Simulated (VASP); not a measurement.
# Al2BN3 (I-4m2) in VASP: notebook

Al2BN3 is run at these levels: PBE; tasks: single point.

Everything below comes from runs of VASP 6.6.1. Logs are shortened: lines on timing, memory, paths and dates and some standing lists are left out, and cuts for length are marked.

### 1 The cell of the first run

The structure is tetragonal, space group I-4m2 (No. 119). The conventional cell has a = 2.908 Å, b = 2.908 Å, c = 12.762 Å, α = 90.00°, β = 90.00°, γ = 90.00°. Within 2.5 Å of Al (site symmetry 2mm) lie 4 N at 1.86 to 1.87 Å. Within 2.2 Å of B (site symmetry -4m2) lie 4 N at 1.69 Å. Within 2.2 Å of N (site symmetry 2mm) lie 2 B at 1.69 Å and 2 Al at 1.87 Å. Within 2.5 Å of N (site symmetry -4m2) lie 4 Al at 1.86 Å.

### 2 Single point, PBE

Contents of INCAR:

```
SYSTEM = Al2BN3
  ALGO = Normal
  EDIFF = 1E-6
  ENCUT = 520
  GGA = PE
  ISIF = 2
  ISMEAR = 0
  LASPH = .True.
  LCHARG = .True.
  LELF = .True.
  LREAL = .False.
  LVHAR = .True.
  LWAVE = .False.
  NBANDS = 21
  NELM = 60
  PREC = Accurate
  SIGMA = 0.1
```

Contents of KPOINTS:

```
k-points
0
Gamma
  8 8 8
  0 0 0
```

Contents of POSCAR:

```
Al2BN3
1.0
   -1.4541421029      1.4541421029      6.3808801067
    1.4541421029     -1.4541421029      6.3808801067
    1.4541421029      1.4541421029     -6.3808801067
Al B N
2 1 3
Direct
    0.6587987448      0.6587987448      0.0000000000
    0.3412012552      0.3412012552      0.0000000000
    0.0000000000      0.0000000000      0.0000000000
    0.4329598636      0.9329598636      0.5000000000
    0.0670401364      0.5670401364      0.5000000000
    0.7500000000      0.2500000000      0.5000000000
```

Potentials or basis: VASP PAW PBE potentials, release 64 (Al, B, N).

Run with:

```
> cat potpaw_PBE.64/Al/POTCAR potpaw_PBE.64/B/POTCAR potpaw_PBE.64/N/POTCAR > POTCAR
> mpirun -np 1 vasp_std > vasp.out
```

OUTCAR:

```text
SYSTEM = Al2BN3
   EDIFF = 1E-6
   ENCUT = 520
   GGA = PE
   ISIF = 2
   ISMEAR = 0
   LASPH = .True.
   LREAL = .False.
   NELM = 60
   PREC = Accurate

 ion  position               nearest neighbor table
   1  0.659  0.659  0.000-   6 1.86   6 1.86   5 1.87   5 1.87   2 3.11   2 3.11   2 3.11   2 3.11

   2  0.341  0.341  0.000-   6 1.86   6 1.86   4 1.87   4 1.87   1 3.11   1 3.11   1 3.11   1 3.11

   3  0.000  0.000  0.000-   4 1.69   5 1.69   5 1.69   4 1.69
   4  0.433  0.933  0.500-   3 1.69   3 1.69   2 1.87   2 1.87
   5  0.067  0.567  0.500-   3 1.69   3 1.69   1 1.87   1 1.87
   6  0.750  0.250  0.500-   2 1.86   1 1.86   2 1.86   1 1.86

  LATTYP: Found a body centered tetragonal cell.
 ALAT       =     2.9082842058
 C/A-ratio  =     4.3880719044

  Lattice vectors:

 A1 = (  -1.4541421029,   1.4541421029,   6.3808801067)
 A2 = (   1.4541421029,  -1.4541421029,   6.3808801067)
 A3 = (   1.4541421029,   1.4541421029,  -6.3808801067)

Analysis of symmetry for initial positions (statically):
=====================================================================
 Subroutine PRICEL returns:
 Original cell was already a primitive cell.

 Routine SETGRP: Setting up the symmetry group for a
 body centered tetragonal supercell.

 Subroutine GETGRP returns: Found  8 space group operations
 (whereof  8 operations were pure point group operations)
 out of a pool of 16 trial point group operations.

The static configuration has the point symmetry D_2d.

Analysis of symmetry for dynamics (positions and initial velocities):
=====================================================================
 Subroutine PRICEL returns:
 Original cell was already a primitive cell.

 Routine SETGRP: Setting up the symmetry group for a
 body centered tetragonal supercell.

 Subroutine GETGRP returns: Found  8 space group operations
 (whereof  8 operations were pure point group operations)
 out of a pool of 16 trial point group operations.

The dynamic configuration has the point symmetry D_2d.

 Subroutine INISYM returns: Found  8 space group operations
 (whereof  8 operations are pure point group operations),
 and found     1 'primitive' translations

----------------------------------------------------------------------------------------

                                     Primitive cell

  volume of cell :      53.9702

  direct lattice vectors                    reciprocal lattice vectors
    -1.454142103  1.454142103  6.380880107     0.000000000  0.343845350  0.078359096
     1.454142103 -1.454142103  6.380880107     0.343845350  0.000000000  0.078359096
     1.454142103  1.454142103 -6.380880107     0.343845350  0.343845350  0.000000000

  length of vectors
     6.704080060  6.704080060  6.704080060     0.352660988  0.352660988  0.486270757

  position of ions in fractional coordinates (direct lattice)
     0.658798745  0.658798745  0.000000000
     0.341201255  0.341201255  0.000000000
     0.000000000  0.000000000  0.000000000
     0.432959864  0.932959864  0.500000000
     0.067040136  0.567040136  0.500000000
     0.750000000  0.250000000  0.500000000

  ion indices of the primitive-cell ions
   primitive index   ion index
                 1           1
                 2           2
                 3           3
                 4           4
                 5           5
                 6           6

----------------------------------------------------------------------------------------

 KPOINTS: k-points

Automatic generation of k-mesh.
 Grid dimensions read from file:
 generate k-points for:    8    8    8

 Generating k-lattice:

  Cartesian coordinates                     Fractional coordinates (reciprocal lattice)
     0.000000000  0.042980669  0.009794887     0.125000000 -0.000000000  0.000000000
     0.042980669  0.000000000  0.009794887    -0.000000000  0.125000000  0.000000000
     0.042980669  0.042980669  0.000000000     0.000000000  0.000000000  0.125000000

  Length of vectors
     0.044082624  0.044082624  0.060783845

  Shift w.r.t. Gamma in fractional coordinates (k-lattice)
     0.000000000  0.000000000  0.000000000

 Subroutine IBZKPT returns following result:
 ===========================================

 Found     59 irreducible k-points:

 Following reciprocal coordinates:
            Coordinates               Weight
  0.000000  0.000000  0.000000      1.000000
  0.125000 -0.000000  0.000000      8.000000
  0.250000 -0.000000  0.000000      8.000000
  0.375000  0.000000  0.000000      8.000000
  0.500000 -0.000000  0.000000      4.000000
  0.125000  0.125000  0.000000      8.000000
[... 16 lines left out ...]
  0.250000  0.125000  0.125000     16.000000
  0.375000  0.125000  0.125000      8.000000
 [... further k-points ...]
   k-points           NKPTS =     59   k-points in BZ     NKDIM =     59   number of bands    NBANDS=     21
   number of dos      NEDOS =    301   number of ions     NIONS =      6
   total plane-waves  NPLWV = 125000
   dimension x,y,z NGX =    50 NGY =   50 NGZ =   50
   dimension x,y,z NGXF=   100 NGYF=  100 NGZF=  100
   ions per type =               2   1   3
   NGX,Y,Z   is equivalent  to a cutoff of  12.40, 12.40, 12.40 a.u.
   NGXF,Y,Z  is equivalent  to a cutoff of  24.80, 24.80, 24.80 a.u.
 SYSTEM =  Al2BN3
   PREC   = accura    normal or accurate (medium, high low for compatibility)
   ISTART =      0    job   : 0-new  1-cont  2-samecut
   ICHARG =      2    charge: 1-file 2-atom 10-const
   ISPIN  =      1    spin polarized calculation?
   LNONCOLLINEAR =      F non collinear calculations
   LSORBIT =      F    spin-orbit coupling
   LASPH  =      T    aspherical Exc in radial PAW
   ENCUT  =  520.0 eV  38.22 Ry    6.18 a.u.  12.47 12.47 12.47*2*pi/ulx,y,z
   NELM   =     60;   NELMIN=  2; NELMDL= -5     # of ELM steps
   EDIFF  = 0.1E-05   stopping-criterion for ELM
   LREAL  =      F    real-space projection
   EDIFFG = 0.1E-04   stopping-criterion for IOM
   NSW    =      0    number of steps for IOM
   IBRION =     -1    ionic relax: 0-MD 1-quasi-New 2-CG
   NFREE  =      0    steps in history (QN), initial steepest desc. (CG)
   ISIF   =      2    stress and relaxation
   ISYM   =      2    0-nonsym 1-usesym 2-fastsym
   POTIM  = 0.5000    time-step for ionic-motion
   TEBEG  =    0.0;   TEEND  =   0.0 temperature during run
   PSTRESS=    0.0 pullay stress
   NELECT =      24.0000    total number of electrons
   NUPDOWN=      -1.0000    fix difference up-down
   EMIN   =  10.00;   EMAX   =-10.00  energy-range for DOS
   EFERMI =   0.00;   METHOD = LEGACY
   ISMEAR =     0;   SIGMA  =   0.10  broadening in eV -4-tet -1-fermi 0-gaus
   EFERMI_NEDOS =   21; number of points for ismear=-14 and -15
   IALGO  =     38    algorithm
   IMIX   =      4    mixing-type and parameters
     AMIX     =   0.40;   BMIX     =  1.00
     AMIX_MAG =   1.60;   BMIX_MAG =  1.00
  volume/ion in A,a.u.               =       9.00        60.70
  Fermi-wavevector in a.u.,A,eV,Ry     =   1.249570  2.361344 21.244469  1.561424
  Thomas-Fermi vector in A             =   2.383604
   LORBIT       =      0    0 simple, 1 ext, 2 COOP (PROOUT), +10 PAW based schemes
   GGA     = PE    functional components
   LHFCALC =     F    Hartree Fock is set to
   AEXX    =    0.0000 exact exchange contribution
   IVDW    =     0    specifies the selected vdW correction
   LEPSILON=     F    determine dielectric tensor
   LRPA    =     F    only Hartree local field effects (RPA)
 non-spin polarized calculation
 Gauss-broadening in eV      SIGMA  =   0.10
  energy-cutoff  :      520.00
  volume of cell :       53.97
 maximum number of plane-waves:      1483
 NGX is ok and might be reduce to    50

 number of electron      24.0000000 magnetization

 Free energy of the ion-electron system (eV)
  ---------------------------------------------------
  ext. energy  EPLUGINS =         0.00000000
  ---------------------------------------------------
  free energy    TOTEN  =       -45.51227767 eV

  energy without entropy =      -45.51227767  energy(sigma->0) =      -45.51227767

 E-fermi :   7.0700     XC(G=0): -11.3644

 val. band max:        6.5598849882   @ k =   0.0000   0.0000   0.0000
 cond. band min:       9.5431999615   @ k =   0.5000   0.5000   0.0000
 fundamental gap:      2.9833149732
 Fermi energy:         7.0699505807

 k-point     1 :       0.0000    0.0000    0.0000
  band No.  band energies     occupation
      1     -10.1044      2.00000
      2      -8.0216      2.00000
      3      -7.3379      2.00000
      4       1.5882      2.00000
      5       1.7175      2.00000
      6       3.1356      2.00000
[... 13 lines left out ...]
     20      17.3704      0.00000
     21      17.9604      0.00000

 k-point     2 :       0.1250   -0.0000    0.0000
  band No.  band energies     occupation
      1      -9.9157      2.00000
      2      -7.9511      2.00000
      3      -7.1988      2.00000
      4       1.0527      2.00000
      5       1.6392      2.00000
      6       3.0169      2.00000
[... 13 lines left out ...]
     20      17.3121      0.00000
     21      18.1106      0.00000

 k-point     3 :       0.2500   -0.0000    0.0000
  band No.  band energies     occupation
      1      -9.3720      2.00000
      2      -7.7285      2.00000
      3      -6.9476      2.00000
      4      -0.0317      2.00000
      5       1.0010      2.00000
      6       2.8553      2.00000
[... 13 lines left out ...]
     20      17.1433      0.00000
     21      18.2378      0.00000

 k-point     4 :       0.3750    0.0000    0.0000
  band No.  band energies     occupation
      1      -8.5579      2.00000
      2      -7.4359      2.00000
      3      -6.9846      2.00000
      4      -0.8641      2.00000
      5       0.2375      2.00000
      6       1.8197      2.00000
[... 13 lines left out ...]
     20      17.7509      0.00000
     21      18.5232      0.00000

 k-point     5 :       0.5000   -0.0000    0.0000
  band No.  band energies     occupation
      1      -7.7897      2.00000
      2      -7.5257      2.00000
      3      -7.2242      2.00000
      4      -1.1106      2.00000
      5       0.0841      2.00000
      6       0.9564      2.00000
[... 13 lines left out ...]
     20      17.7003      0.00000
     21      18.8143      0.00000

 k-point     6 :       0.1250    0.1250    0.0000
  band No.  band energies     occupation
      1      -9.7168      2.00000
      2      -7.9442      2.00000
      3      -7.0062      2.00000
      4       0.8881      2.00000
      5       1.5697      2.00000
      6       2.5710      2.00000
[... 13 lines left out ...]
     20      17.8075      0.00000
     21      18.4350      0.00000

 k-point     7 :       0.2500    0.1250    0.0000
  band No.  band energies     occupation
      1      -9.1731      2.00000
      2      -7.7234      2.00000
      3      -6.7760      2.00000
      4       0.1886      2.00000
      5       1.1075      2.00000
      6       2.3423      2.00000
[... 13 lines left out ...]
     20      17.6806      0.00000
     21      18.3143      0.00000
[... 291 lines left out ...]
      1      -7.3775      2.00000
      2      -6.6228      2.00000
      3      -6.5495      2.00000
      4      -0.4803      2.00000
      5       1.0116      2.00000
      6       1.6816      2.00000
[... 13 lines left out ...]
     20      19.3817      0.00000
     21      19.6621      0.00000

 k-point    21 :       0.5000    0.5000    0.0000
  band No.  band energies     occupation
      1      -6.6165      2.00000
      2      -6.5986      2.00000
      3      -6.2925      2.00000
      4      -1.1217      2.00000
      5       1.3894      2.00000
      6       1.5221      2.00000
[... 13 lines left out ...]
     20      19.4062      0.00000
     21      19.8167      0.00000

 k-point    22 :       0.1250    0.1250    0.1250
  band No.  band energies     occupation
      1      -8.7094      2.00000
      2      -7.2842      2.00000
      3      -6.7194      2.00000
      4       0.5218      2.00000
      5       0.6171      2.00000
      6       1.7211      2.00000
[... 13 lines left out ...]
     20      18.3434      0.00000
     21      18.9283      0.00000

 k-point    23 :       0.2500    0.1250    0.1250
  band No.  band energies     occupation
      1      -7.9654      2.00000
      2      -7.0071      2.00000
      3      -6.6826      2.00000
      4      -0.3470      2.00000
      5       0.8392      2.00000
      6       1.5240      2.00000
[... 13 lines left out ...]
     20      18.1968      0.00000
     21      19.3282      0.00000

 k-point    24 :       0.3750    0.1250    0.1250
  band No.  band energies     occupation
      1      -7.2850      2.00000
      2      -7.1072      2.00000
      3      -6.8041      2.00000
      4      -0.6796      2.00000
      5       0.6687      2.00000
      6       1.3609      2.00000
[... 13 lines left out ...]
     20      18.2845      0.00000
     21      19.5156      0.00000

 [... further k-points ...]

------------------------ aborting loop because EDIFF is reached ----------------------------------------

  FORCE on cell =-STRESS in cart. coord.  units (eV):
  Direction    XX          YY          ZZ          XY          YZ          ZX
  --------------------------------------------------------------------------------------
  -------------------------------------------------------------------------------------
  Total       -0.0655594     -0.0655594     -0.0973851      0.0000000      0.0000000      0.0000000
  in kB       -1.9462172     -1.9462172     -2.8910051      0.0000000      0.0000000      0.0000000
  external PRESSURE =      -2.2611465 kB  Pullay stress =       0.0000000 kB

 VOLUME and BASIS-vectors are now :
 -----------------------------------------------------------------------------
  energy-cutoff  :      520.00
  volume of cell :       53.97
      direct lattice vectors                 reciprocal lattice vectors
    -1.454142103  1.454142103  6.380880107     0.000000000  0.343845350  0.078359096
     1.454142103 -1.454142103  6.380880107     0.343845350  0.000000000  0.078359096
     1.454142103  1.454142103 -6.380880107     0.343845350  0.343845350  0.000000000

 POSITION                                       TOTAL-FORCE (eV/Angst)
 -----------------------------------------------------------------------------------
      0.00000      0.00000      8.40743         0.000000     -0.000000      0.002355
      0.00000      0.00000      4.35433         0.000000     -0.000000     -0.002355
      0.00000      0.00000      0.00000         0.000000     -0.000000      0.000000
      1.45414      0.00000      5.52533        -0.000000      0.000000     -0.013213
      1.45414      0.00000      0.85555        -0.000000      0.000000      0.013213
     -0.00000      1.45414      3.19044         0.000000     -0.000000      0.000000
 -----------------------------------------------------------------------------------
    total drift:                               -0.000000      0.000000      0.000000

  FREE ENERGIE OF THE ION-ELECTRON SYSTEM (eV)
  ---------------------------------------------------
  free  energy   TOTEN  =       -45.5122776748 eV

  energy  without entropy=      -45.5122776748  energy(sigma->0) =      -45.51227767
```

Wall time 2.2 min (1 thread of Intel Xeon 6975P-C (Granite Rapids), shared host); peak memory 0.35 GiB.

Results:

* Free energy: -45.5123 eV
* Pressure: -0.2 GPa
* Largest force: 0.013 eV/Å
* Band gap on the k mesh: 2.98 eV (least direct gap 3.25 eV)

Forces in eV/Å, atoms in the order of the input:
```
Al   0.000  0.000  0.002
Al   0.000  0.000 -0.002
B    0.000  0.000  0.000
N    0.000  0.000 -0.013
N    0.000  0.000  0.013
N    0.000  0.000  0.000
```

Stress tensor (GPa, compression positive):
```
-0.19  0.00  0.00
 0.00 -0.19  0.00
 0.00  0.00 -0.29
```

### 3 Single point, PBE

This run uses another cell than the first one, of 11.64 Å³/atom.

Contents of INCAR:

```
SYSTEM = Al2BN3
PREC = Accurate ; ENCUT = 520
EDIFF = 1E-6 ; ISMEAR = 0
SIGMA = 0.1 ; LREAL = .FALSE.
LASPH = .TRUE. ; NELM = 80
ALGO = Normal ; ISIF = 2
LWAVE = .FALSE. ; LCHARG = .TRUE.
GGA = PE ; LELF = .TRUE.
LVHAR = .TRUE. ; NBANDS = 21
```

Contents of KPOINTS:

```
regular mesh
0
G
  8 8 8
  0 0 0
```

Contents of POSCAR:

```
Al2BN3
1.0
   -1.6023043300      1.6023043300      6.7980015300
    1.6023043300     -1.6023043300      6.7980015300
    1.6023043300      1.6023043300     -6.7980015300
Al B N
2 1 3
Direct
    0.6666666700      0.6666666700      0.0000000000
    0.3333333300      0.3333333300      0.0000000000
    0.0000000000      0.0000000000      0.0000000000
    0.4166666700      0.9166666700      0.5000000000
    0.0833333300      0.5833333300      0.5000000000
    0.7500000000      0.2500000000      0.5000000000
```

Potentials or basis: VASP PAW PBE potentials, release 64 (Al, B, N).

Run with:

```
> cat potpaw_PBE.64/Al/POTCAR potpaw_PBE.64/B/POTCAR potpaw_PBE.64/N/POTCAR > POTCAR
> mpirun -np 1 vasp_std > vasp.out
```

Run time: 3.4 min. Hardware: 1 thread of Intel Xeon 6975P-C (Granite Rapids), shared host; peak memory 0.4 GiB.

It converged, with:

```
Free energy            : -42.8503 eV
Pressure               : -31.4 GPa
Largest force          : 2.218 eV/Å
Band gap on the k mesh : 2.45 eV
```

Forces in eV/Å, atoms in the order of the input:
```
Al   0.000  0.000 -0.631
Al   0.000  0.000  0.631
B    0.000  0.000  0.000
N    0.000  0.000  2.218
N    0.000  0.000 -2.218
N    0.000  0.000  0.000
```

Stress tensor (GPa, compression positive):
```
-30.76   0.00   0.00
  0.00 -30.76   0.00
  0.00   0.00 -32.69
```

Levels at points of the mesh, in eV from the valence-band top:
| k point | band 10 | band 11 | band 12 | band 13 | band 14 | band 15 |
| --- | --- | --- | --- | --- | --- | --- |
| (0.00, 0.00, 0.00) | -0.11 | 0.00 | 0.00 | 2.45 | 3.93 | 4.67 |
| (0.50, 0.00, 0.00) | -0.80 | -0.70 | -0.45 | 4.03 | 6.36 | 6.79 |
| (0.50, 0.50, 0.00) | -2.52 | -1.98 | -1.89 | 3.16 | 5.25 | 5.28 |
| (0.50, 0.50, 0.50) | -0.89 | -0.35 | -0.35 | 3.25 | 4.10 | 4.33 |

Caveat: the cell stands under tension; forces of over 1 eV/Å act on the atoms, so gaps and moduli don't describe the material at rest. A k mesh can miss the band edges.
